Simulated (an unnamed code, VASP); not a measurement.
## Two plane-wave programs on LiF

```
Li F
1.0
     0.00000    1.95370    1.95370
     1.95370    0.00000    1.95370
     1.95370    1.95370    0.00000
Li F
1 1
Direct
  0.00000 0.00000 0.00000
  0.50000 0.50000 0.50000
```

Alike in both runs: task relaxation of cell and atoms; functional LDA; k mesh 10 × 10 × 10; occupations gaussian, width 0.02 eV; no spin polarisation.

|  | VASP | unnamed code |
| --- | --- | --- |
| version | VASP 6.6.1 | unnamed code |
| potentials or method | VASP PAW LDA potentials, release 64 (Li_sv, F) | scalar-relativistic, plane waves, PAW |
| plane-wave cutoff (eV) | 750 | 420 |
| valence electrons in the cell | 10 | 10 |

|  | VASP | unnamed code | unnamed code less VASP |
| --- | --- | --- | --- |
| gap on the k mesh at the Fermi level, each at its own relaxed structure (eV) | 9.74 | 9.71 | -0.033 |
| relaxed volume (Å³/atom) | 7.42 | 7.46 | +0.037 |
| relaxed length of the cell vector where the two differ most in proportion (Å) | 2.758 | 2.763 | +0.0045 |

The unnamed code warns that its potentials were made for another functional, while VASP's fit it. LDA's correlation is that of Perdew and Zunger in VASP and of Perdew and Wang (1992) in the unnamed code.

Run times:

- unnamed code: 0.36 s of wall time on 4 threads of an Intel Xeon 6975P-C (Granite Rapids), started by `dft run input.yaml --threads 4 --pin off --max-ram 11264MiB --backend cpu --events-out ev --progress --plain --runs-dir out`.

Each run was timed once on a host shared with other jobs, which can slow it. The unnamed code's time covers its whole relaxation, of 2 steps. The unnamed code was a development build. These times show the scale of the cost.
